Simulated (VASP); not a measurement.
Input of a VASP 6.6.1 run:

File INCAR:

```
SYSTEM = BP
PREC = Accurate
ENCUT = 500
EDIFF = 1E-6
ISMEAR = 0
SIGMA = 0.02
LREAL = .FALSE.
LASPH = .TRUE.
NELM = 120
ALGO = Normal
ISIF = 2
LWAVE = .FALSE.
LCHARG = .TRUE.
GGA = PS
LELF = .TRUE.
LVHAR = .TRUE.
NBANDS = 11
GGA_COMPAT = .FALSE.
```

The input KPOINTS:

```
regular mesh
0
G
  9 9 9
  0 0 0
```

Contents of POSCAR:

```
BP
1.0
   -0.0079071004      2.2748288452      2.2748288452
    2.2748288452     -0.0079071004      2.2748288452
    2.2748288452      2.2748288452     -0.0079071004
B P
1 1
Direct
   -0.0001447383     -0.0001447383     -0.0001447383
    0.2501447383      0.2501447383      0.2501447383
```

Potentials or basis: VASP PAW PBE potentials, release 64 (B, P).

Run with:

```bash
$ cat potpaw_PBE.64/B/POTCAR potpaw_PBE.64/P/POTCAR > POTCAR
$ mpirun -np 1 vasp_std > vasp.out
```

(1) What does it give for the band gap on the k mesh?

(2) What does it give for the pressure?

Results:

(1) 1.13 eV (least direct gap 3.28 eV).

(2) -3.9 GPa.

Caveat: the cell differs from its parent crystal (strained cell); the cell stands under tension; the PAW data sets were made with another functional, which shifts forces and pressure a little.

The PBEsol single point behind this (2 atoms in its input) took 24 s (wall time) on one MPI rank of Intel Xeon 8259CL. The host was shared with other jobs.
